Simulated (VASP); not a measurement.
Runs of VASP 6.6.1 on Li3HS. The structure is that of space group Pm-3m (No. 221), or close to it. The cells are those of the table. 

```csv
level,cell,cutoff (eV),gap on the mesh (eV),pressure (GPa)
r2SCAN,"a = 3.830 Å, 5 atoms",830,4.88,-1.7
PBE,"a = 3.876 Å, 5 atoms",750,3.87,(c)
r2SCAN,"a = 3.867 Å, 5 atoms",830,(b),(a)
PBE,"a = 3.792 Å, 5 atoms",750,4.17,0.1
```

Alike in all rows: task single point; potentials or basis VASP PAW PBE potentials, release 64 (S, H, Li_sv); no spin polarisation; k mesh 6 × 6 × 6; smearing gaussian 0.01 eV.

Q: Estimate the missing entries.

A: (a) -2.8; (b) 4.74; (c) -2.5.

Caveats: the PAW data sets were made with another functional, which shifts forces and pressure a little (at least some runs).

A k mesh can miss the band edges.

Cost: 4 timed runs behind this (inputs of 5 atoms) needed 17 s to 2.2 min of wall time each, on one MPI rank of AMD EPYC (Zen 3) or Intel Xeon 8481C. The hosts were shared with other jobs, which can slow a run.
